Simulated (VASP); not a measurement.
**Al: single point with r2SCAN**

System: Al.

```
Al
1.0
     2.97732    0.00000    0.00000
     0.00000    2.97732    0.00000
     0.00000    0.00000    2.97732
Al
1
Cartesian
  0.0000 0.0000 0.0000
```

| Property | Result |
| --- | --- |
| Program | VASP 6.6.1 |
| Task | single point |
| Functional | r2SCAN |
| Potentials or basis | VASP PAW PBE potentials, release 64 (Al) |
| Cutoff | 440 eV |
| k mesh | 12 × 12 × 12 |
| Occupations | gaussian, width 0.1 eV |
| Spin | no spin polarisation |

- Pressure: -8.9 GPa
- Band gap on the k mesh: zero (an odd number of electrons rules out a gap without spin polarisation)

Levels at points of the mesh, in eV from the Fermi level:
| k point | band 1 | band 2 | band 3 | band 4 |
| --- | --- | --- | --- | --- |
| (0.00, 0.00, 0.00) | -8.60 | 7.81 | 7.81 | 7.87 |
| (0.50, 0.00, 0.00) | -5.05 | -3.29 | 10.01 | 10.59 |
| (0.50, 0.50, 0.00) | -1.05 | -0.44 | -0.44 | 3.00 |
| (0.50, 0.50, 0.50) | 2.32 | 2.32 | 2.32 | 4.26 |

Wall time 52 s on 1 thread of Intel Xeon 8481C (shared host), peak memory 0.12 GiB.

Caveat: the PAW data sets were made with another functional, which shifts forces and pressure a little.
